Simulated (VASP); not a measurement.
A run of VASP 6.6.1:

The input INCAR:

```
PREC     = Accurate       # precision mode
ENCUT    = 600            # plane-wave cutoff, eV
EDIFF    = 1E-6           # SCF threshold, eV
ISMEAR   = 0              # smearing method
SIGMA    = 0.02           # smearing width, eV
LREAL    = False          # projectors in reciprocal space
LASPH    = True           # aspherical terms in the spheres
NELM     = 120            # most SCF steps
ALGO     = Normal         # electronic algorithm
ISIF     = 2              # what is computed and relaxed
LWAVE    = False          # write WAVECAR
LCHARG   = True           # write CHGCAR
GGA      = PE             # functional
LELF     = True           # ELF
LVHAR    = True         
NBANDS   = 50             # bands
GGA_COMPAT= False
```

File KPOINTS:

```
Automatic mesh
0
Gamma
  6 6 6
```

POSCAR

```
HfSiO4
1.0
   -3.3228120247      3.3228120247      3.0069009633
    3.3228120247     -3.3228120247      3.0069009633
    3.3228120247      3.3228120247     -3.0069009633
Hf Si O
2 2 8
Direct
    0.0000000000      0.0000000000      0.0000000000
    0.7500000000      0.2500000000      0.5000000000
    0.5000000000      0.5000000000      0.0000000000
    0.2500000000      0.7500000000      0.5000000000
    0.1346726752      0.3188780726      0.8157946026
    0.5030834700      0.3188780726      0.1842053974
    0.2469165300      0.9311219274      0.3157946026
    0.6153273248      0.9311219274      0.6842053974
    0.6811219274      0.8653273248      0.1842053974
    0.6811219274      0.4969165300      0.8157946026
    0.0688780726      0.3846726752      0.3157946026
    0.0688780726      0.7530834700      0.6842053974
```

Potentials or basis: VASP PAW PBE potentials, release 64 (Hf_pv, Si, O).

Launch:

```sh
$ cat potpaw_PBE.64/Hf_pv/POTCAR potpaw_PBE.64/Si/POTCAR potpaw_PBE.64/O/POTCAR > POTCAR
$ mpirun -np 1 vasp_std > vasp.out
```

Hardware: 1 thread of Oxide Virtual Turin-like Processor, with other jobs on the host.

Estimate the wall time of this run.

Run time: 6.7 min on 1 thread of Oxide Virtual Turin-like Processor, on a shared host, peak memory 0.4 GiB. Counts: scf iterations 14, k points 30.
